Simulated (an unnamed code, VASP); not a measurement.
One calculation of B, two programs

```xyz
28
Lattice="5.0227 0.0000 0.0000 0.0000 5.5882 0.0000 0.0000 0.0000 6.8783" Properties=species:S:1:pos:R:3 pbc="T T T"
B     3.2785    5.0731    1.9949
B     1.7442    0.5151    1.9949
B     0.7672    3.3092    1.4443
B     4.2555    2.2790    1.4443
B     1.7442    0.5151    4.8834
B     3.2785    5.0731    4.8834
B     4.2555    2.2790    5.4340
B     0.7672    3.3092    5.4340
B     0.7443    4.3115    0.0000
B     4.2784    1.2766    0.0000
B     3.2556    4.0707    3.4392
B     1.7671    1.5175    3.4392
B     4.1965    5.5410    3.4392
B     0.8262    0.0472    3.4392
B     1.6852    2.8413    0.0000
B     3.3375    2.7469    0.0000
B     1.7068    4.3659    2.5732
B     3.3159    1.2223    2.5732
B     4.2182    4.0164    0.8660
B     0.8045    1.5718    0.8660
B     3.3159    1.2223    4.3051
B     1.7068    4.3659    4.3051
B     0.8045    1.5718    6.0123
B     4.2182    4.0164    6.0123
B     0.8568    2.9189    3.4392
B     4.1659    2.6693    3.4392
B     3.3682    5.4634    0.0000
B     1.6545    0.1248    0.0000
```

Alike in both runs: functional PBEsol; k mesh 6 × 6 × 4; occupations gaussian, width 0.02 eV; no spin polarisation.

The unnamed code relaxed the structure, and its values are those at the end. VASP's run is a single point on that final structure, the one shown.

|  | VASP | unnamed code |
| --- | --- | --- |
| version | VASP 6.6.1 | unnamed code |
| potentials or method | VASP PAW PBE potentials, release 64 (B) | scalar-relativistic, plane waves, PAW |
| plane-wave cutoff (eV) | 500 | 420 |
| valence electrons in the cell | 84 | 84 |

VASP gave:

* gap on the k mesh at the Fermi level (eV): 1.49
* least direct gap on the mesh (eV): 1.64
* pressure (GPa): 0.4
* rms of the force components (eV/Å): 0.012

**Question.** Estimate the unnamed code's values.

**Answer.** gap on the k mesh at the Fermi level (eV): 1.49; least direct gap on the mesh (eV): 1.64; pressure (GPa): 0.0; rms of the force components (eV/Å): 0.000.

VASP's potentials were made for PBE, not for PBEsol.

Time and hardware:

- unnamed code: 103 s of wall time on 8 threads of an Intel Xeon at 2.5 GHz (Skylake/Cascade Lake), started by `dft run input.yaml --threads 8 --pin off --max-ram 22528MiB --backend cpu --events-out ev --progress --plain --runs-dir out`.

Each time is that of a single run on a shared host, so it is rough. The unnamed code's time covers its whole relaxation, of 8 steps. The unnamed code was a development build.
